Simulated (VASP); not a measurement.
# C (P6_3mc) in VASP: single point with PBE

Aim: the single point of C with PBE.

Everything below comes from runs of VASP 6.6.1. Logs are shortened: lines on timing, memory, paths and dates and some standing lists are left out, and cuts for length are marked.

## 1. The cell of the first run

It takes space group P6_3mc (No. 186, hexagonal). Conventional cell: a = 2.470 Å, b = 2.470 Å, c = 6.790 Å, α = 90.00°, β = 90.00°, γ = 120.00°. C (site symmetry 3m) has 3 C at 1.43 Å within 1.9 Å. Within 1.9 Å of C (site symmetry 3m) lie 3 C at 1.43 Å.

## 2. Single point, PBE

The input, INCAR:

```
ALGO = Normal
EDIFF = 1E-7
ENCUT = 520
GGA = PE
ISIF = 2
ISMEAR = 0
LASPH = True
LCHARG = False
LREAL = Auto
LWAVE = False
NBANDS = 126
NELM = 60
PREC = Accurate
SIGMA = 0.05
```

The input, KPOINTS:

```
k-points
0
Gamma
  2 2 2
```

The input, POSCAR:

```
C
1.0
    3.7050000000     -2.1390830000     -6.7900000000
    3.7050000000     -2.1390830000      6.7900000000
   -7.4100000000     -4.2781650000      0.0000000000
C
48
Direct
    0.0000000000      0.0000000000      0.0000000000
    0.5000000000      0.5000000000      0.0000000000
    0.6666670000      0.6666660000      0.8333330000
    0.1666670000      0.1666660000      0.8333330000
    0.3333330000      0.3333340000      0.6666670000
    0.8333330000      0.8333340000      0.6666670000
    0.0000000000      0.0000000000      0.5000000000
    0.5000000000      0.5000000000      0.5000000000
    0.6666670000      0.6666660000      0.3333330000
    0.1666670000      0.1666660000      0.3333330000
    0.3333330000      0.3333340000      0.1666670000
    0.8333330000      0.8333340000      0.1666670000
    0.7500000000      0.2500000000      0.0000000000
    0.2500000000      0.7500000000      0.0000000000
    0.4166670000      0.9166660000      0.8333330000
    0.9166670000      0.4166660000      0.8333330000
    0.0833330000      0.5833340000      0.6666670000
    0.5833330000      0.0833340000      0.6666670000
    0.7500000000      0.2500000000      0.5000000000
    0.2500000000      0.7500000000      0.5000000000
    0.4166670000      0.9166660000      0.3333330000
    0.9166670000      0.4166660000      0.3333330000
    0.0833330000      0.5833340000      0.1666670000
    0.5833330000      0.0833340000      0.1666670000
    0.1641670000      0.1691670000      0.0000000000
    0.6641670000      0.6691670000      0.0000000000
    0.8308340000      0.8358330000      0.8333330000
    0.3308340000      0.3358330000      0.8333330000
    0.4975000000      0.5025010000      0.6666670000
    0.9975000000      0.0025010000      0.6666670000
    0.1641670000      0.1691670000      0.5000000000
    0.6641670000      0.6691670000      0.5000000000
    0.8308340000      0.8358330000      0.3333330000
    0.3308340000      0.3358330000      0.3333330000
    0.4975000000      0.5025010000      0.1666670000
    0.9975000000      0.0025010000      0.1666670000
    0.5808330000      0.0858330000      0.0000000000
    0.0808330000      0.5858330000      0.0000000000
    0.2475000000      0.7524990000      0.8333330000
    0.7475000000      0.2524990000      0.8333330000
    0.9141660000      0.4191670000      0.6666670000
    0.4141660000      0.9191670000      0.6666670000
    0.5808330000      0.0858330000      0.5000000000
    0.0808330000      0.5858330000      0.5000000000
    0.2475000000      0.7524990000      0.3333330000
    0.7475000000      0.2524990000      0.3333330000
    0.9141660000      0.4191670000      0.1666670000
    0.4141660000      0.9191670000      0.1666670000
```

Potentials or basis: VASP PAW PBE potentials, release 64 (C).

Run with:

```sh
$ cat potpaw_PBE.64/C/POTCAR > POTCAR
$ mpirun -np 1 vasp_std > vasp.out
```

OUTCAR:

```text
EDIFF = 1E-7
   ENCUT = 520
   GGA = PE
   ISIF = 2
   ISMEAR = 0
   LASPH = True
   LREAL = Auto
   NELM = 60
   PREC = Accurate

 ion  position               nearest neighbor table
   1  0.000  0.000  0.000-  27 1.43  36 1.43  25 1.43
   2  0.500  0.500  0.000-  28 1.43  35 1.43  26 1.43
   3  0.667  0.667  0.833-  29 1.43  26 1.43  27 1.43
   4  0.167  0.167  0.833-  30 1.43  25 1.43  28 1.43
   5  0.333  0.333  0.667-  28 1.43  31 1.43  29 1.43
   6  0.833  0.833  0.667-  27 1.43  32 1.43  30 1.43
[... 40 lines left out ...]
  47  0.914  0.419  0.167-  22 1.43  13 1.43  23 1.43
  48  0.414  0.919  0.167-  21 1.43  14 1.43  24 1.43

  LATTYP: Found a face centered orthorhombic cell.
 ALAT       =     8.5563312420
 B/A-ratio  =     1.5871288308
 C/A-ratio  =     1.7320507074

  Lattice vectors:

 A1 = (  -3.7050000000,  -6.4172480000,   6.7900000000)
 A2 = (  -0.0000000000,  -8.5563310000,   0.0000000000)
 A3 = (   3.7050000000,  -2.1390830000,   6.7900000000)

Analysis of symmetry for initial positions (statically):
=====================================================================
 Subroutine PRICEL returns following result:

  LATTYP: Found a hexagonal cell.
 ALAT       =     2.4699976045
 C/A-ratio  =     2.7489987673

  Lattice vectors:

 A1 = (   1.2350024700,  -2.1390785552,  -0.0000135800)
 A2 = (   1.2349987650,   2.1390805276,   0.0000067900)
 A3 = (  -0.0000037050,  -0.0000064172,   6.7900203700)

  12 primitive cells build up your supercell.

 Routine SETGRP: Setting up the symmetry group for a
 face centered orthorhombic supercell.

 Subroutine GETGRP returns: Found  4 space group operations
 (whereof  2 operations were pure point group operations)
 out of a pool of  8 trial point group operations.

The static configuration has the point symmetry C_1h.
 The point group associated with its full space group is C_2v.

Analysis of symmetry for dynamics (positions and initial velocities):
=====================================================================
 Subroutine PRICEL returns following result:

  LATTYP: Found a hexagonal cell.
 ALAT       =     2.4699976045
 C/A-ratio  =     2.7489987673

  Lattice vectors:

 A1 = (   1.2350024700,  -2.1390785552,  -0.0000135800)
[... 97 lines left out ...]
   EDIFF  = 0.1E-06   stopping-criterion for ELM
   LREAL  =      T    real-space projection
   EDIFFG = 0.1E-05   stopping-criterion for IOM
   NSW    =      0    number of steps for IOM
   IBRION =     -1    ionic relax: 0-MD 1-quasi-New 2-CG
   NFREE  =      0    steps in history (QN), initial steepest desc. (CG)
   ISIF   =      2    stress and relaxation
   ISYM   =      2    0-nonsym 1-usesym 2-fastsym
   POTIM  = 0.5000    time-step for ionic-motion
   TEBEG  =    0.0;   TEEND  =   0.0 temperature during run
   PSTRESS=    0.0 pullay stress
   NELECT =     192.0000    total number of electrons
   NUPDOWN=      -1.0000    fix difference up-down
   EMIN   =  10.00;   EMAX   =-10.00  energy-range for DOS
   EFERMI =   0.00;   METHOD = LEGACY
   ISMEAR =     0;   SIGMA  =   0.05  broadening in eV -4-tet -1-fermi 0-gaus
   EFERMI_NEDOS =   21; number of points for ismear=-14 and -15
   IALGO  =     38    algorithm
   IMIX   =      4    mixing-type and parameters
     AMIX     =   0.40;   BMIX     =  1.00
     AMIX_MAG =   1.60;   BMIX_MAG =  1.00
  volume/ion in A,a.u.               =       8.97        60.52
  Fermi-wavevector in a.u.,A,eV,Ry     =   1.250787  2.363645 21.285884  1.564468
  Thomas-Fermi vector in A             =   2.384765
   LORBIT       =      0    0 simple, 1 ext, 2 COOP (PROOUT), +10 PAW based schemes
   GGA     = PE    functional components
   LHFCALC =     F    Hartree Fock is set to
   AEXX    =    0.0000 exact exchange contribution
   IVDW    =     0    specifies the selected vdW correction
   LEPSILON=     F    determine dielectric tensor
   LRPA    =     F    only Hartree local field effects (RPA)
 non-spin polarized calculation
 Gauss-broadening in eV      SIGMA  =   0.05
  energy-cutoff  :      520.00
  volume of cell :      430.50
 maximum number of plane-waves:     11632
 NGX is ok and might be reduce to    60

 number of electron     191.9999994 magnetization

 Free energy of the ion-electron system (eV)
  ---------------------------------------------------
  ext. energy  EPLUGINS =         0.00000000
  ---------------------------------------------------
  free energy    TOTEN  =      -441.17277992 eV

  energy without entropy =     -441.13279952  energy(sigma->0) =     -441.15278972

 E-fermi :   4.5299     XC(G=0): -10.2320

 val. band max:        4.5285901208   @ k =   0.5000   0.5000   0.0000
 cond. band min:       4.5452476126   @ k =   0.5000   0.5000   0.0000
 fundamental gap:      0.0166574918
 Fermi energy:         4.5299051302

 k-point     1 :       0.0000    0.0000    0.0000
  band No.  band energies     occupation
      1     -15.0529      2.00000
      2     -14.7782      2.00000
      3     -13.0945      2.00000
      4     -13.0943      2.00000
      5     -12.9768      2.00000
      6     -12.9768      2.00000
[... 544 lines left out ...]
    107       7.8469      0.00000
    108       7.8469      0.00000
 [bands above 108 left out]

------------------------ aborting loop because EDIFF is reached ----------------------------------------

  FORCE on cell =-STRESS in cart. coord.  units (eV):
  Direction    XX          YY          ZZ          XY          YZ          ZX
  --------------------------------------------------------------------------------------
  -------------------------------------------------------------------------------------
  Total       -1.7294078     -1.8272748      5.7462631     -0.0847552      0.0000000     -0.0000000
  in kB       -6.4362431     -6.8004695     21.3855554     -0.3154289      0.0000000     -0.0000000
  external PRESSURE =       2.7162809 kB  Pullay stress =       0.0000000 kB

 VOLUME and BASIS-vectors are now :
 -----------------------------------------------------------------------------
  energy-cutoff  :      520.00
  volume of cell :      430.50
      direct lattice vectors                 reciprocal lattice vectors
     3.705000000 -2.139083000 -6.790000000     0.067476375 -0.116872524 -0.073637703
     3.705000000 -2.139083000  6.790000000     0.067476375 -0.116872524  0.073637703
    -7.410000000 -4.278165000  0.000000000    -0.067476391 -0.116872524  0.000000000

 POSITION                                       TOTAL-FORCE (eV/Angst)
 -----------------------------------------------------------------------------------
      0.00000      0.00000      0.00000         0.000549     -0.000317      0.564085
      3.70500     -2.13908      0.00000         0.000549     -0.000317      0.564085
     -1.23500     -6.41725     -0.00001         0.000549     -0.000317      0.564085
     -4.94000     -4.27816     -0.00001         0.000549     -0.000317      0.564085
     -2.47000     -4.27817      0.00001         0.000549     -0.000317      0.564085
      1.23500     -6.41725      0.00001         0.000549     -0.000317      0.564085
[... 40 lines left out ...]
      3.70500     -3.56514     -3.36104        -0.000345      0.000199     -0.564085
      3.70500     -3.56514      3.42896        -0.000345      0.000199     -0.564085
 -----------------------------------------------------------------------------------
    total drift:                                0.000000      0.000000     -0.027576

  FREE ENERGIE OF THE ION-ELECTRON SYSTEM (eV)
  ---------------------------------------------------
  free  energy   TOTEN  =      -441.1727799214 eV

  energy  without entropy=     -441.1327995228  energy(sigma->0) =     -441.15278972
```

OSZICAR:

```text
N       E                     dE             d eps       ncg     rms          rms(c)
DAV:   1     0.820961296285E+03    0.82096E+03   -0.97762E+04  1260   0.142E+03
DAV:   2    -0.388471481897E+03   -0.12094E+04   -0.11442E+04  1554   0.300E+02
DAV:   3    -0.467211327652E+03   -0.78740E+02   -0.77651E+02  1480   0.758E+01
DAV:   4    -0.468986344086E+03   -0.17750E+01   -0.17669E+01  1584   0.121E+01
DAV:   5    -0.469045673435E+03   -0.59329E-01   -0.59284E-01  1592   0.203E+00    0.307E+01
DAV:   6    -0.447839651907E+03    0.21206E+02   -0.21831E+01  1408   0.105E+01    0.180E+01
DAV:   7    -0.441094151718E+03    0.67455E+01   -0.24648E+01  1400   0.111E+01    0.474E+00
DAV:   8    -0.441170509713E+03   -0.76358E-01   -0.65277E-01  1388   0.191E+00    0.409E-01
DAV:   9    -0.441170317877E+03    0.19184E-03   -0.22606E-02  1520   0.374E-01    0.186E-01
DAV:  10    -0.441171442784E+03   -0.11249E-02   -0.13910E-03  1488   0.981E-02    0.113E-01
DAV:  11    -0.441172775399E+03   -0.13326E-02   -0.13119E-03  1432   0.101E-01    0.172E-02
DAV:  12    -0.441172778375E+03   -0.29755E-05   -0.15181E-05  1624   0.997E-03    0.622E-03
DAV:  13    -0.441172779210E+03   -0.83553E-06   -0.11012E-05  1432   0.883E-03    0.242E-03
DAV:  14    -0.441172779886E+03   -0.67526E-06   -0.36460E-07  1360   0.153E-03    0.719E-04
DAV:  15    -0.441172779921E+03   -0.35694E-07   -0.44834E-08   888   0.655E-04
   1 F= -.44117278E+03 E0= -.44115279E+03  d E =-.399804E-01
```

Wall time 7.7 min (1 thread of Intel Xeon 8481C, shared host); peak memory 0.58 GiB.

What came out:

| Item | Value |
| --- | --- |
| Free energy | -441.1728 eV |
| Pressure | 0.3 GPa |
| Largest force | 0.564 eV/Å |
| Band gap on the k mesh | zero (bands 96 and 97 overlap by 0.01 eV) |

Forces on the atoms (eV/Å):
```
C    0.001  0.000  0.564
C    0.001  0.000  0.564
C    0.001  0.000  0.564
C    0.001  0.000  0.564
C    0.001  0.000  0.564
C    0.001  0.000  0.564
C    0.001  0.000  0.564
C    0.001  0.000  0.564
C    0.001  0.000  0.564
C    0.001  0.000  0.564
C    0.001  0.000  0.564
C    0.001  0.000  0.564
C   -0.001  0.000  0.564
C   -0.001  0.000  0.564
C   -0.001  0.000  0.564
C   -0.001  0.000  0.564
C   -0.001  0.000  0.564
C   -0.001  0.000  0.564
C   -0.001  0.000  0.564
C   -0.001  0.000  0.564
C   -0.001  0.000  0.564
C   -0.001  0.000  0.564
C   -0.001  0.000  0.564
C   -0.001  0.000  0.564
C    0.000  0.000 -0.564
C    0.000  0.000 -0.564
C    0.000  0.000 -0.564
C    0.000  0.000 -0.564
C    0.000  0.000 -0.564
C    0.000  0.000 -0.564
C    0.000  0.000 -0.564
C    0.000  0.000 -0.564
C    0.000  0.000 -0.564
C    0.000  0.000 -0.564
C    0.000  0.000 -0.564
C    0.000  0.000 -0.564
C    0.000  0.000 -0.564
C    0.000  0.000 -0.564
C    0.000  0.000 -0.564
C    0.000  0.000 -0.564
C    0.000  0.000 -0.564
C    0.000  0.000 -0.564
C    0.000  0.000 -0.564
C    0.000  0.000 -0.564
C    0.000  0.000 -0.564
C    0.000  0.000 -0.564
C    0.000  0.000 -0.564
C    0.000  0.000 -0.564
```

Caveat: the k points lie up to 0.48 Å⁻¹ apart; this functional lacks dispersion, which binds layers or chains, so the pressure and a relaxed spacing across them are unreliable.
